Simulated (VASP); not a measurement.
Crystal: BaHfO3.

```
Ba Hf O
1.0
     4.17706    0.00000    0.00000
     0.00000    4.17706    0.00000
     0.00000    0.00000    4.00998
Ba Hf O
1 1 3
Direct
  0.00000 0.00000 0.00000
  0.50000 0.50000 0.50000
  0.50000 0.50000 0.00000
  0.50000 0.00000 0.50000
  0.00000 0.50000 0.50000
```

This cell differs from its parent crystal: uniaxial z strain -4.0%.

Base run:

```yaml
Program: VASP 6.6.1
Functional: PBE
Potentials_or_basis: VASP PAW PBE potentials, release 64 (Ba_sv, Hf_pv, O)
Cutoff: 520 eV
k_mesh: 6 × 6 × 6
Occupations: fermi-dirac, width 0.02 eV
Spin: no spin polarisation
```

Its results: band gap on the k mesh 3.47 eV (least direct gap 3.59 eV); pressure 11.0 GPa.

Q: The run is repeated on the same cell with these changes: functional from PBE to r2SCAN; occupations from fermi-dirac, width 0.02 eV to gaussian, width 0.01 eV. What comes out?

A: Band gap on the k mesh 4.01 eV (least direct gap 4.16 eV); pressure 7.5 GPa.

Caveats: spin-orbit coupling is left out, which moves the levels of the heavy elements; the stress differs along the axes, from 7 to 20 GPa (at least some runs); the stress differs along the axes, from 3 to 16 GPa (at least some runs); the PAW data sets were made with another functional, which shifts forces and pressure a little (at least some runs).

A k mesh can miss the band edges.

Wall-clock times with 5 atoms in the input: PBE single point, 30 s; r2SCAN single point, 96 s. They ran on one MPI rank of Intel Xeon 6975P-C (Granite Rapids). Launch command: `mpirun -np 1 vasp_std > vasp.out`. The times give a sense of scale, and aren't a controlled comparison. The hosts were shared with other jobs, which can slow a run.
